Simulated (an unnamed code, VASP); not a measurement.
**One calculation of ZnSe, two programs**

File INCAR:

```
SYSTEM = ZnSe
PREC = Accurate ; ENCUT = 400
EDIFF = 1E-6 ; ISMEAR = 0
SIGMA = 0.05 ; LREAL = .False.
LASPH = .True. ; NELM = 120
ALGO = Normal ; ISIF = 2
LWAVE = .False. ; LCHARG = .True.
LDIPOL = .True. ; IDIPOL = 3
DIPOL = 0.5 0.5 0.418 ; GGA = PE
LELF = .True. ; LVHAR = .True.
LVACPOTAV = .True. ; NBANDS = 86
GGA_COMPAT = .False. ; NELMDL = -8
```

The input KPOINTS:

```
Automatic mesh
0
Gamma
  2 3 1
  0 0 0
```

POSCAR

```
ZnSe
1.0
    8.1060462624      0.0000000000      0.0000000000
    0.0000000000      5.7318402808      0.0000000000
    0.0000000000      0.0000000000     26.3515346968
Zn Se
8 8
Direct
    0.2500000000      0.5000000000      0.3035876313
    0.7500000000      0.5000000000      0.3035876313
    0.5000000000      0.0000000000      0.3804906121
    0.0000000000      0.0000000000      0.3804906121
    0.7497004051      0.5027369892      0.4611581140
    0.2495760581      0.5026235424      0.4610925156
   -0.0006179147     -0.0677862421      0.5168547845
    0.4995119104     -0.0678623163      0.5166732551
    0.5000000000      0.2500000000      0.3035876313
    0.0000000000      0.2500000000      0.3035876313
    0.7500000000      0.7500000000      0.3804906121
    0.2500000000      0.7500000000      0.3804906121
   -0.0003341482      0.2535319570      0.4576521717
    0.4996475397      0.2537231653      0.4576018246
    0.2495431670      0.7315807923      0.5400792741
    0.7493838033      0.7318070222      0.5402197976
```

Input for the unnamed code:

```yaml
crystal:
  lattice:
    - [8.1060462624, 0.0, 0.0]
    - [0.0, 5.7318402808, 0.0]
    - [0.0, 0.0, 26.3515346968]
  atoms:
    - { symbol: Zn, position: [0.25, 0.5, 0.3035876313] }
    - { symbol: Zn, position: [0.75, 0.5, 0.3035876313] }
    - { symbol: Se, position: [0.5, 0.25, 0.3035876313] }
    - { symbol: Se, position: [0.0, 0.25, 0.3035876313] }
    - { symbol: Zn, position: [0.5, 0.0, 0.3804906121] }
    - { symbol: Zn, position: [0.0, 0.0, 0.3804906121] }
    - { symbol: Se, position: [0.75, 0.75, 0.3804906121] }
    - { symbol: Se, position: [0.25, 0.75, 0.3804906121] }
    - { symbol: Zn, position: [0.7497004051, 0.5027369892, 0.461158114] }
    - { symbol: Zn, position: [0.2495760581, 0.5026235424, 0.4610925156] }
    - { symbol: Se, position: [-0.0003341482, 0.253531957, 0.4576521717] }
    - { symbol: Se, position: [0.4996475397, 0.2537231653, 0.4576018246] }
    - { symbol: Zn, position: [-0.0006179147, -0.0677862421, 0.5168547845] }
    - { symbol: Zn, position: [0.4995119104, -0.0678623163, 0.5166732551] }
    - { symbol: Se, position: [0.249543167, 0.7315807923, 0.5400792741] }
    - { symbol: Se, position: [0.7493838033, 0.7318070222, 0.5402197976] }
basis:
  ecutwfc: 420
kpoints:
  mp_grid: { grid: [2, 3, 1] }
hamiltonian:
  xc: pbe
scf:
  occupations: { method: gaussian, width: 0.05 }
output:
  forces: true
  eigenvalues: true
  write_density: true
  volumetric_format: npy
efield:
  axis: 3
  dipole_correction: true
  ramp_width: 0.04
```

Alike in both runs: task single point; functional PBE; k mesh 2 × 3 × 1; occupations gaussian, width 0.05 eV; no spin polarisation.

```csv
,VASP,unnamed code
version,VASP 6.6.1,unnamed code
potentials or method,"VASP PAW PBE potentials, release 64 (Zn, Se)","scalar-relativistic, plane waves, PAW"
plane-wave cutoff (eV),400,420
valence electrons in the cell,144,224
```

```csv
,VASP,unnamed code,unnamed code less VASP
gap on the k mesh at the Fermi level (eV),1.35,1.36,+0.008
least direct gap on the mesh (eV),1.35,1.36,+0.008
rms of the force components (eV/Å),0.369,0.369,+0.0001
```

The functional is the same, so the differences come from potentials, cutoffs and numerics. VASP's potentials hold 144 valence electrons a cell and the unnamed code's 224, so a difference there can come from the potentials and not from the codes.

Run times:

|  | unnamed code | VASP |
| --- | --- | --- |
| wall time | 31 s | not given |
| run on | 4 threads | 1 core |
| processor | AMD EPYC 7R43 (Zen 3) | virtual AMD Turin |
| launch command | `dft run input.yaml --threads 4 --pin off --max-ram 10240MiB --backend cpu --events-out ev --progress --plain --runs-dir out` | `mpirun -np 1 vasp_std > vasp.out` |

Each time is that of a single run on a shared host, so it is rough. A run may also have computed things that aren't shown. The unnamed code was a development build. These times show the scale of the cost.
